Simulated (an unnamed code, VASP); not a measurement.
## Mg: VASP beside the unnamed code

```xyz
4
Lattice="3.1785 0.0000 0.0000 -1.5893 2.7527 0.0000 0.0000 0.0000 10.2145" Properties=species:S:1:pos:R:3 pbc="T T T"
Mg    0.0000    0.0000    0.0000
Mg    0.0000    1.8351    2.5536
Mg    0.0000    0.0000    5.1073
Mg    1.5893    0.9176    7.6609
```

Alike in both runs: task relaxation of cell and atoms; functional PBEsol; k mesh 18 × 18 × 4; occupations gaussian, width 0.1 eV; no spin polarisation.

|  | VASP | unnamed code |
| --- | --- | --- |
| version | VASP 6.6.1 | unnamed code |
| potentials or method | VASP PAW PBE potentials, release 64 (Mg) | scalar-relativistic, plane waves, PAW |
| plane-wave cutoff (eV) | 600 | 420 |
| valence electrons in the cell | 8 | 40 |

```tsv
	VASP	unnamed code	unnamed code less VASP
gap on the k mesh at the Fermi level, each at its own relaxed structure (eV)	none	none	-
relaxed volume (Å³/atom)	22.55	22.55	+0.006
relaxed length of the cell vector where the two differ most in proportion (Å)	3.188	3.188	+0.0003
```

VASP's potentials were made for PBE, not for PBEsol. A gap of «none» marks a metal or a gap that the smearing closes. VASP's potentials hold 8 valence electrons a cell and the unnamed code's 40, so a difference there can come from the potentials and not from the codes.

Time and hardware:

- unnamed code: 56 s of wall time on 1 thread of an Intel Xeon at 2.5 GHz (Skylake/Cascade Lake), started by `dft run input.yaml --threads 1 --pin off --max-ram 2560MiB --backend cpu --events-out ev --progress --plain --runs-dir out`.

Each run was timed once on a shared host, so it is rough. The unnamed code's time covers its whole relaxation, of 3 steps. The unnamed code was a development build. These times show the scale of the cost.
